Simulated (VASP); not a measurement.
Input of a VASP 6.6.1 run:

The input INCAR:

```
SYSTEM = Ni16Ge16H
ALGO = Normal
EDIFF = 1E-6
ENCUT = 520
GGA = PE
ISIF = 2
ISMEAR = 1
LASPH = .TRUE.
LCHARG = .TRUE.
LELF = .TRUE.
LREAL = Auto
LUSENCCL = .FALSE.
LVHAR = .TRUE.
LWAVE = .FALSE.
NBANDS = 214
NELM = 60
PREC = Accurate
SIGMA = 0.1
```

File KPOINTS:

```
k-points
0
G
  4 3 4
  0 0 0
```

POSCAR

```
Ni16Ge16H
1.0
   -5.3940674200      3.4839932600      5.8446087900
    5.3940674200     -3.4839932600      5.8446087900
    5.3940674200      3.4839932600     -5.8446087900
Ni Ge H
16 16 1
Direct
    0.4662076800      0.0998986500      0.8761117500
    0.4665491400      0.6007329700      0.3709117400
    0.9612666900      0.0958066200      0.3716534500
    0.9698618600      0.5995226900      0.8750708600
    0.0248578100      0.4016876100      0.1166464200
    0.0254688800      0.9044198300      0.6172361800
    0.5257960700      0.4071609500      0.6205573900
    0.5291345100      0.9034337200      0.1175403500
    0.0251144900      0.4102737800      0.6260455100
    0.0375236200      0.9123333000      0.1338894200
    0.5256476100      0.4103700900      0.1245933800
    0.5210648500      0.9106250400      0.6177860700
    0.4656860400      0.0955631600      0.3699806000
    0.4636918300      0.5935739400      0.8697198100
    0.9664803200      0.0940206300      0.8684459800
    0.9674196900      0.5939057600      0.3688874300
    0.1395519500      0.3765070800      0.4469103800
    0.1699023000      0.8934668900      0.9677387800
    0.6652274600      0.3888035900      0.9681691000
    0.6647935600      0.8932165400      0.4637572100
    0.3282589500      0.1162504200      0.5306942600
    0.3287066800      0.6147141900      0.0279767100
    0.8234079900      0.1072461500      0.0216980800
    0.8297242400      0.6143485400      0.5266123200
    0.3266865900      0.3036105200      0.2161141600
    0.3270803500      0.8042784600      0.7153041000
    0.8264935600      0.3026329400      0.7162515900
    0.8279015500      0.8002697100      0.2126854000
    0.1649736400      0.2009766400      0.7769378200
    0.1648446600      0.6975817900      0.2760838200
    0.6623830300      0.2008182000      0.2772876300
    0.6907779900      0.7172360800      0.7755902000
    0.4392297900      0.5520391700      0.6629329200
```

Potentials or basis: VASP PAW PBE potentials, release 64 (Ni, Ge_d, H).

Command:

```sh
$ cat potpaw_PBE.64/Ni/POTCAR potpaw_PBE.64/Ge_d/POTCAR potpaw_PBE.64/H/POTCAR > POTCAR
$ mpirun -np 1 vasp_std > vasp.out
```

Problem. Predict the pressure.

Solution. 1.6 GPa.

Problem. Predict the largest force.

Solution. 0.058 eV/Å.

Problem. What does it give for the band gap on the k mesh?

Solution. Zero (an odd number of electrons rules out a gap without spin polarisation).

Forces in eV/Å, atoms in the order of the input:
```
Ni   0.006  0.044  0.020
Ni  -0.008  0.037 -0.043
Ni   0.016  0.026  0.014
Ni  -0.005  0.047 -0.032
Ni   0.011 -0.036  0.025
Ni  -0.013 -0.034 -0.002
Ni  -0.032 -0.022  0.027
Ni   0.001 -0.037 -0.006
Ni   0.010  0.020 -0.017
Ni   0.015  0.019  0.020
Ni   0.001  0.015  0.009
Ni   0.011  0.020 -0.002
Ni  -0.006 -0.020 -0.014
Ni   0.027 -0.002 -0.007
Ni   0.009 -0.011  0.000
Ni  -0.035 -0.011  0.002
Ge  -0.003  0.039  0.008
Ge  -0.015  0.036  0.003
Ge  -0.029  0.031 -0.001
Ge  -0.010  0.057  0.008
Ge   0.010 -0.037  0.004
Ge   0.010 -0.049  0.008
Ge   0.002 -0.036  0.005
Ge   0.022 -0.042 -0.010
Ge   0.010  0.007 -0.017
Ge   0.028  0.005 -0.021
Ge   0.019  0.004 -0.012
Ge   0.016  0.007 -0.010
Ge  -0.020 -0.016 -0.001
Ge   0.007 -0.012  0.020
Ge  -0.024 -0.006  0.013
Ge   0.004 -0.007 -0.004
H   -0.036 -0.037  0.014
```

Caveat: an odd number of electrons without spin polarisation forces a metal; a magnetic or distorted state may lie lower. Spin polarisation is off, so any magnetic state and its effect on volume and gap are missing.

Timing: the PBE single point behind this (33 atoms in its input) needed 27 min (wall time) on one NVIDIA H100 GPU, with one MPI rank of AMD EPYC 7R13 (Zen 3). The host and GPU were shared, so the time is rough.
